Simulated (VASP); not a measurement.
A run of VASP 6.6.1:

Contents of POSCAR:

```
TiNi
1.0
    2.9194130000      0.0000000000      0.0000000000
    0.0000000000      2.9194130000      0.0000000000
    0.0000000000      0.0000000000      2.9194130000
Ni Ti
1 1
Direct
    0.0000000000      0.0000000000      0.0000000000
    0.5000000000      0.5000000000      0.5000000000
```

File INCAR.step1:

```
SYSTEM = TiNi
PREC     = Accurate       ! precision mode
ENCUT    = 660            ! plane-wave cutoff, eV
ISMEAR   = -1             ! smearing method
SIGMA    = 0.1            ! smearing width, eV
LREAL    = .False.        ! projectors in reciprocal space
LASPH    = .True.         ! aspherical terms in the spheres
NELM     = 120            ! most SCF steps
NBANDS   = 18             ! bands
GGA      = PE             ! functional
ALGO     = Normal         ! electronic algorithm
EDIFF    = 1E-5           ! SCF threshold, eV
LWAVE    = .True.         ! write WAVECAR
LCHARG   = .False.        ! write CHGCAR
GGA_COMPAT= .False.
```

The input INCAR.step2:

```
SYSTEM = TiNi
PREC     = Accurate       ! precision mode
ENCUT    = 660            ! plane-wave cutoff, eV
EDIFF    = 1E-6           ! SCF threshold, eV
ISMEAR   = -1             ! smearing method
SIGMA    = 0.1            ! smearing width, eV
LREAL    = .False.        ! projectors in reciprocal space
LASPH    = .True.         ! aspherical terms in the spheres
NELM     = 120            ! most SCF steps
ALGO     = Normal         ! electronic algorithm
ISIF     = 2              ! what is computed and relaxed
LWAVE    = .False.        ! write WAVECAR
LCHARG   = .True.         ! write CHGCAR
METAGGA  = R2SCAN         ! meta-GGA
LMIXTAU  = .True.       
LELF     = .True.         ! ELF
LVHAR    = .True.       
NBANDS   = 18             ! bands
ISTART   = 1            
GGA_COMPAT= .False.
```

Contents of KPOINTS:

```
Automatic mesh
0
Gamma
  11 11 11
  0 0 0
```

Potentials or basis: VASP PAW PBE potentials, release 64 (Ni, Ti_sv).

Run with:

```console
$ cat potpaw_PBE.64/Ni/POTCAR potpaw_PBE.64/Ti_sv/POTCAR > POTCAR
$ cp INCAR.step1 INCAR
$ mpirun -np 1 vasp_std > vasp.out
$ cp INCAR.step2 INCAR
$ mpirun -np 1 vasp_std > vasp.out
```

Hardware: 1 thread of Intel Xeon 8481C, with other jobs on the host.

Q: Estimate the wall time of this run.

A: It took 89 s on 1 thread of Intel Xeon 8481C (shared host), peak memory 0.17 GiB. Counts: k points 56.
